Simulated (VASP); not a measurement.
# InSb (Pmmn) in VASP: further runs

Runs on InSb. Level: PBE. Tasks: single point.

All numbers are computed with VASP 6.6.1; they aren't measurements. Logs are shortened: lines on timing, memory, paths and dates and some standing lists are left out, and cuts for length are marked.

### Step 1. The cell of the first run

The structure is orthorhombic, space group Pmmn (No. 59). The conventional cell has a = 5.375 Å, b = 5.731 Å, c = 3.073 Å, α = 90.00°, β = 90.00°, γ = 90.00°. In (site symmetry mm2) has 8 Sb at 2.73 to 3.85 Å and 6 In at 3.07 to 3.93 Å within 4.0 Å. Sb (site symmetry mm2) has 8 In at 2.73 to 3.85 Å and 2 Sb at 3.07 Å within 3.9 Å.

### Step 2. Single point, PBE (23.67 Å³/atom)

The input, INCAR:

```
PREC = Accurate
ENCUT = 520
EDIFF = 1E-6
ISMEAR = -1
SIGMA = 0.08
LREAL = F
LASPH = T
NELM = 60
ALGO = Normal
ISIF = 2
LWAVE = F
LCHARG = F
GGA = PE
NBANDS = 26
```

The input, KPOINTS:

```
regular mesh
0
Gamma
  6 6 11
```

The input, POSCAR:

```
InSb
1.0
    5.3747974729      0.0000000000      0.0000000000
    0.0000000000      5.7309768836      0.0000000000
    0.0000000000      0.0000000000      3.0731761545
In Sb
2 2
Direct
    0.0000000000      0.0000000000      0.0000000000
    0.5000000000      0.5000000000      0.0000000000
    0.5000000000      0.0000000000      0.8350000000
    0.0000000000      0.5000000000      0.1650000000
```

Potentials or basis: VASP PAW PBE potentials, release 64 (In_d, Sb).

Run with:

```console
cat potpaw_PBE.64/In_d/POTCAR potpaw_PBE.64/Sb/POTCAR > POTCAR
mpirun -np 1 vasp_std > vasp.out
```

OUTCAR:

```text
PREC = Accurate
   ENCUT = 520
   EDIFF = 1E-6
   ISMEAR = -1
   LREAL = F
   LASPH = T
   NELM = 60
   ISIF = 2
   GGA = PE

 ion  position               nearest neighbor table
   1  0.000  0.000  0.000-   3 2.73   3 2.73   4 2.91   4 2.91   3 3.72   3 3.72   4 3.85   4 3.85
                             2 3.93   2 3.93   2 3.93   2 3.93
   2  0.500  0.500  0.000-   4 2.73   4 2.73   3 2.91   3 2.91   4 3.72   4 3.72   3 3.85   3 3.85
                             1 3.93   1 3.93   1 3.93   1 3.93
   3  0.500  0.000  0.835-   1 2.73   1 2.73   2 2.91   2 2.91   1 3.72   1 3.72   2 3.85   2 3.85

   4  0.000  0.500  0.165-   2 2.73   2 2.73   1 2.91   1 2.91   2 3.72   2 3.72   1 3.85   1 3.85

  LATTYP: Found a simple orthorhombic cell.
 ALAT       =     3.0731761545
 B/A-ratio  =     1.7489389487
 C/A-ratio  =     1.8648383937

  Lattice vectors:

 A1 = (   0.0000000000,   0.0000000000,   3.0731761545)
 A2 = (   5.3747974729,   0.0000000000,   0.0000000000)
 A3 = (   0.0000000000,   5.7309768836,   0.0000000000)

Analysis of symmetry for initial positions (statically):
=====================================================================
 Subroutine PRICEL returns:
 Original cell was already a primitive cell.

 Routine SETGRP: Setting up the symmetry group for a
 simple orthorhombic supercell.

 Subroutine GETGRP returns: Found  8 space group operations
 (whereof  4 operations were pure point group operations)
 out of a pool of  8 trial point group operations.

The static configuration has the point symmetry C_2v.
 The point group associated with its full space group is D_2h.

Analysis of symmetry for dynamics (positions and initial velocities):
=====================================================================
 Subroutine PRICEL returns:
 Original cell was already a primitive cell.

 Routine SETGRP: Setting up the symmetry group for a
 simple orthorhombic supercell.

 Subroutine GETGRP returns: Found  8 space group operations
 (whereof  4 operations were pure point group operations)
 out of a pool of  8 trial point group operations.

The dynamic configuration has the point symmetry C_2v.
 The point group associated with its full space group is D_2h.

 Subroutine INISYM returns: Found  8 space group operations
 (whereof  4 operations are pure point group operations),
 and found     1 'primitive' translations

----------------------------------------------------------------------------------------

                                     Primitive cell

  volume of cell :      94.6626
[... 93 lines left out ...]
   EDIFF  = 0.1E-05   stopping-criterion for ELM
   LREAL  =      F    real-space projection
   EDIFFG = 0.1E-04   stopping-criterion for IOM
   NSW    =      0    number of steps for IOM
   IBRION =     -1    ionic relax: 0-MD 1-quasi-New 2-CG
   NFREE  =      0    steps in history (QN), initial steepest desc. (CG)
   ISIF   =      2    stress and relaxation
   ISYM   =      2    0-nonsym 1-usesym 2-fastsym
   POTIM  = 0.5000    time-step for ionic-motion
   TEBEG  =    0.0;   TEEND  =   0.0 temperature during run
   PSTRESS=    0.0 pullay stress
   NELECT =      36.0000    total number of electrons
   NUPDOWN=      -1.0000    fix difference up-down
   EMIN   =  10.00;   EMAX   =-10.00  energy-range for DOS
   EFERMI =   0.00;   METHOD = LEGACY
   ISMEAR =    -1;   SIGMA  =   0.08  broadening in eV -4-tet -1-fermi 0-gaus
   EFERMI_NEDOS =   21; number of points for ismear=-14 and -15
   IALGO  =     38    algorithm
   IMIX   =      4    mixing-type and parameters
     AMIX     =   0.40;   BMIX     =  1.00
     AMIX_MAG =   1.60;   BMIX_MAG =  1.00
  volume/ion in A,a.u.               =      23.67       159.70
  Fermi-wavevector in a.u.,A,eV,Ry     =   1.186086  2.241378 19.140683  1.406801
  Thomas-Fermi vector in A             =   2.322266
   LORBIT       =      0    0 simple, 1 ext, 2 COOP (PROOUT), +10 PAW based schemes
   GGA     = PE    functional components
   LHFCALC =     F    Hartree Fock is set to
   AEXX    =    0.0000 exact exchange contribution
   IVDW    =     0    specifies the selected vdW correction
   LEPSILON=     F    determine dielectric tensor
   LRPA    =     F    only Hartree local field effects (RPA)
 non-spin polarized calculation
  energy-cutoff  :      520.00
  volume of cell :       94.66
 maximum number of plane-waves:      2577
 NGX is ok and might be reduce to    40

 number of electron      36.0000001 magnetization

 Free energy of the ion-electron system (eV)
  ---------------------------------------------------
  ext. energy  EPLUGINS =         0.00000000
  ---------------------------------------------------
  free energy    TOTEN  =       -12.24159814 eV

  energy without entropy =      -12.21156803  energy(sigma->0) =      -12.22658309

 E-fermi :   9.4244     XC(G=0): -10.6664

 val. band max:        9.4216712573   @ k =   0.1667   0.5000   0.4545
 cond. band min:       9.4731570689   @ k =   0.3333   0.1667   0.3636
 fundamental gap:      0.0514858116
 Fermi energy:         9.4243654879

 k-point     1 :       0.0000    0.0000    0.0000
  band No.  band energies     occupation
      1      -5.8652      2.00000
      2      -5.8505      2.00000
      3      -5.7226      2.00000
      4      -5.5211      2.00000
      5      -5.5054      2.00000
      6      -5.3664      2.00000
[... 685 lines left out ...]
     25      16.5441      0.00000
     26      16.5441      0.00000

 [... further k-points ...]

------------------------ aborting loop because EDIFF is reached ----------------------------------------

  FORCE on cell =-STRESS in cart. coord.  units (eV):
  Direction    XX          YY          ZZ          XY          YZ          ZX
  --------------------------------------------------------------------------------------
  -------------------------------------------------------------------------------------
  Total       16.7700599      8.0176921      4.7551985      0.0000000      0.0000000      0.0000000
  in kB      283.8356754    135.7005913     80.4824187      0.0000000      0.0000000      0.0000000
  external PRESSURE =     166.6728951 kB  Pullay stress =       0.0000000 kB

 VOLUME and BASIS-vectors are now :
 -----------------------------------------------------------------------------
  energy-cutoff  :      520.00
  volume of cell :       94.66
      direct lattice vectors                 reciprocal lattice vectors
     5.374797473  0.000000000  0.000000000     0.186053522  0.000000000  0.000000000
     0.000000000  5.730976884  0.000000000     0.000000000  0.174490322  0.000000000
     0.000000000  0.000000000  3.073176155     0.000000000  0.000000000  0.325396251

 POSITION                                       TOTAL-FORCE (eV/Angst)
 -----------------------------------------------------------------------------------
      0.00000      0.00000      0.00000         0.000000      0.000000      0.266068
      2.68740      2.86549      0.00000         0.000000      0.000000     -0.266068
      2.68740      0.00000      2.56610         0.000000      0.000000     -0.732056
      0.00000      2.86549      0.50707         0.000000      0.000000      0.732056
 -----------------------------------------------------------------------------------
    total drift:                               -0.000000      0.000000     -0.000000

  FREE ENERGIE OF THE ION-ELECTRON SYSTEM (eV)
  ---------------------------------------------------
  free  energy   TOTEN  =       -12.2415981433 eV

  energy  without entropy=      -12.2115680276  energy(sigma->0) =      -12.22658309
```

stdout:

```text
POSCAR found type information on POSCAR InSb
 POSCAR found :  2 types and       4 ions
 scaLAPACK will be used
 LDA part: xc-table for (Slater+PW92), standard interpolation
 POSCAR, INCAR and KPOINTS ok, starting setup
 FFT: planning ... GRIDC
 FFT: planning ... GRID_SOFT
 FFT: planning ... GRID
 WAVECAR not read
 entering main loop
```

Wall time 5.5 min (1 thread of Oxide Virtual Turin-like, shared host); peak memory 0.31 GiB.

Results:

| Item | Value |
| --- | --- |
| Free energy | -12.2416 eV |
| Pressure | 16.7 GPa |
| Largest force | 0.732 eV/Å |
| Band gap on the k mesh | zero (bands 18 and 19 overlap by 3.30 eV) |

Forces on the atoms (eV/Å):
```
In   0.000  0.000  0.266
In   0.000  0.000 -0.266
Sb   0.000  0.000 -0.732
Sb   0.000  0.000  0.732
```

Caveat: the stress differs along the axes, from 8 to 28 GPa; spin-orbit coupling is left out, which moves the levels of the heavy elements.

### Step 3. Single point, PBE (24.37 Å³/atom)

This run uses another cell than the first one, of 24.37 Å³/atom.

The input, INCAR:

```
  PREC = Accurate
  ENCUT = 520
  EDIFF = 1E-6
  ISMEAR = -1
  SIGMA = 0.08
  LREAL = F
  LASPH = T
  NELM = 80
  ALGO = Normal
  ISIF = 2
  LWAVE = F
  LCHARG = F
  GGA = PE
  NBANDS = 26
```

The input, KPOINTS:

```
Automatic mesh
0
Gamma
  6 6 11
```

The input, POSCAR:

```
InSb
1.0
    5.4274949263      0.0000000000      0.0000000000
    0.0000000000      5.7871665146      0.0000000000
    0.0000000000      0.0000000000      3.1033072539
In Sb
2 2
Direct
    0.0000000000      0.0000000000      0.0000000000
    0.5000000000      0.5000000000      0.0000000000
    0.5000000000      0.0000000000      0.8350000000
    0.0000000000      0.5000000000      0.1650000000
```

Potentials or basis: VASP PAW PBE potentials, release 64 (In_d, Sb).

Run with:

```console
cat potpaw_PBE.64/In_d/POTCAR potpaw_PBE.64/Sb/POTCAR > POTCAR
mpirun -np 1 vasp_std > vasp.out
```

OUTCAR:

```text
PREC = Accurate
   ENCUT = 520
   EDIFF = 1E-6
   ISMEAR = -1
   LREAL = F
   LASPH = T
   NELM = 80
   ISIF = 2
   GGA = PE

 ion  position               nearest neighbor table
   1  0.000  0.000  0.000-   3 2.76   3 2.76   4 2.94   4 2.94   3 3.75   3 3.75   4 3.88   4 3.88
                             2 3.97   2 3.97   2 3.97   2 3.97
   2  0.500  0.500  0.000-   4 2.76   4 2.76   3 2.94   3 2.94   4 3.75   4 3.75   3 3.88   3 3.88
                             1 3.97   1 3.97   1 3.97   1 3.97
   3  0.500  0.000  0.835-   1 2.76   1 2.76   2 2.94   2 2.94   1 3.75   1 3.75   2 3.88   2 3.88

   4  0.000  0.500  0.165-   2 2.76   2 2.76   1 2.94   1 2.94   2 3.75   2 3.75   1 3.88   1 3.88

  LATTYP: Found a simple orthorhombic cell.
 ALAT       =     3.1033072539
 B/A-ratio  =     1.7489389488
 C/A-ratio  =     1.8648383937

  Lattice vectors:

 A1 = (   0.0000000000,   0.0000000000,   3.1033072539)
 A2 = (   5.4274949263,   0.0000000000,   0.0000000000)
 A3 = (   0.0000000000,   5.7871665146,   0.0000000000)

Analysis of symmetry for initial positions (statically):
=====================================================================
 Subroutine PRICEL returns:
 Original cell was already a primitive cell.

 Routine SETGRP: Setting up the symmetry group for a
 simple orthorhombic supercell.

 Subroutine GETGRP returns: Found  8 space group operations
 (whereof  4 operations were pure point group operations)
 out of a pool of  8 trial point group operations.

The static configuration has the point symmetry C_2v.
 The point group associated with its full space group is D_2h.

Analysis of symmetry for dynamics (positions and initial velocities):
=====================================================================
 Subroutine PRICEL returns:
 Original cell was already a primitive cell.

 Routine SETGRP: Setting up the symmetry group for a
 simple orthorhombic supercell.

 Subroutine GETGRP returns: Found  8 space group operations
 (whereof  4 operations were pure point group operations)
[... 126 lines left out ...]
     AMIX     =   0.40;   BMIX     =  1.00
     AMIX_MAG =   1.60;   BMIX_MAG =  1.00
  volume/ion in A,a.u.               =      24.37       164.45
  Fermi-wavevector in a.u.,A,eV,Ry     =   1.174570  2.219616 18.770800  1.379615
  Thomas-Fermi vector in A             =   2.310965
   LORBIT       =      0    0 simple, 1 ext, 2 COOP (PROOUT), +10 PAW based schemes
   GGA     = PE    functional components
   LHFCALC =     F    Hartree Fock is set to
   AEXX    =    0.0000 exact exchange contribution
   IVDW    =     0    specifies the selected vdW correction
   LEPSILON=     F    determine dielectric tensor
   LRPA    =     F    only Hartree local field effects (RPA)
 non-spin polarized calculation
  energy-cutoff  :      520.00
  volume of cell :       97.47
 maximum number of plane-waves:      2648
   NGX = 21   NGY = 21   NGZ = 11

 number of electron      35.9999981 magnetization

 Free energy of the ion-electron system (eV)
  ---------------------------------------------------
  ext. energy  EPLUGINS =         0.00000000
  ---------------------------------------------------
  free energy    TOTEN  =       -12.50580866 eV

  energy without entropy =      -12.47540040  energy(sigma->0) =      -12.49060453

 E-fermi :   9.0140     XC(G=0): -10.5275

 val. band max:        9.0134972664   @ k =   0.1667   0.3333   0.4545
 cond. band min:       9.0661812578   @ k =   0.3333   0.1667   0.4545
 fundamental gap:      0.0526839914
 Fermi energy:         9.0140215941

 k-point     1 :       0.0000    0.0000    0.0000
  band No.  band energies     occupation
      1      -6.1727      2.00000
      2      -6.1698      2.00000
      3      -6.0533      2.00000
      4      -5.8601      2.00000
      5      -5.8485      2.00000
      6      -5.7199      2.00000
[... 685 lines left out ...]
     25      16.0208      0.00000
     26      16.0208      0.00000

 [... further k-points ...]

------------------------ aborting loop because EDIFF is reached ----------------------------------------

  FORCE on cell =-STRESS in cart. coord.  units (eV):
  Direction    XX          YY          ZZ          XY          YZ          ZX
  --------------------------------------------------------------------------------------
  -------------------------------------------------------------------------------------
  Total       14.5841567      6.4546820      3.4733652      0.0000000      0.0000000      0.0000000
  in kB      239.7185951    106.0950816     57.0914203      0.0000000      0.0000000      0.0000000
  external PRESSURE =     134.3016990 kB  Pullay stress =       0.0000000 kB

 VOLUME and BASIS-vectors are now :
 -----------------------------------------------------------------------------
  energy-cutoff  :      520.00
  volume of cell :       97.47
      direct lattice vectors                 reciprocal lattice vectors
     5.427494926  0.000000000  0.000000000     0.184247063  0.000000000  0.000000000
     0.000000000  5.787166515  0.000000000     0.000000000  0.172796134  0.000000000
     0.000000000  0.000000000  3.103307254     0.000000000  0.000000000  0.322236865

 POSITION                                       TOTAL-FORCE (eV/Angst)
 -----------------------------------------------------------------------------------
      0.00000      0.00000      0.00000         0.000000      0.000000      0.245226
      2.71375      2.89358      0.00000         0.000000      0.000000     -0.245226
      2.71375      0.00000      2.59126         0.000000      0.000000     -0.651056
      0.00000      2.89358      0.51205         0.000000      0.000000      0.651056
 -----------------------------------------------------------------------------------
    total drift:                               -0.000000      0.000000     -0.000000

  FREE ENERGIE OF THE ION-ELECTRON SYSTEM (eV)
  ---------------------------------------------------
  free  energy   TOTEN  =       -12.5058086554 eV

  energy  without entropy=      -12.4754003963  energy(sigma->0) =      -12.49060453
```

stdout:

```text
POSCAR found type information on POSCAR InSb
 POSCAR found :  2 types and       4 ions
 scaLAPACK will be used
 LDA part: xc-table for (Slater+PW92), standard interpolation
 POSCAR, INCAR and KPOINTS ok, starting setup
 FFT: planning ... GRIDC
 FFT: planning ... GRID_SOFT
 FFT: planning ... GRID
 WAVECAR not read
 entering main loop
```

Wall time 5 min (1 thread of Oxide Virtual Turin-like, shared host); peak memory 0.32 GiB.

Results:

```
Free energy            : -12.5058 eV
Pressure               : 13.4 GPa
Largest force          : 0.651 eV/Å
Band gap on the k mesh : zero (bands 18 and 19 overlap by 3.16 eV)
```

Forces in eV/Å, atoms in the order of the input:
```
In   0.000  0.000  0.245
In   0.000  0.000 -0.245
Sb   0.000  0.000 -0.651
Sb   0.000  0.000  0.651
```

Caveat: the stress differs along the axes, from 6 to 24 GPa; spin-orbit coupling is left out, which moves the levels of the heavy elements.

The gap in the log of VASP goes by the Fermi energy; the results here count the filled bands.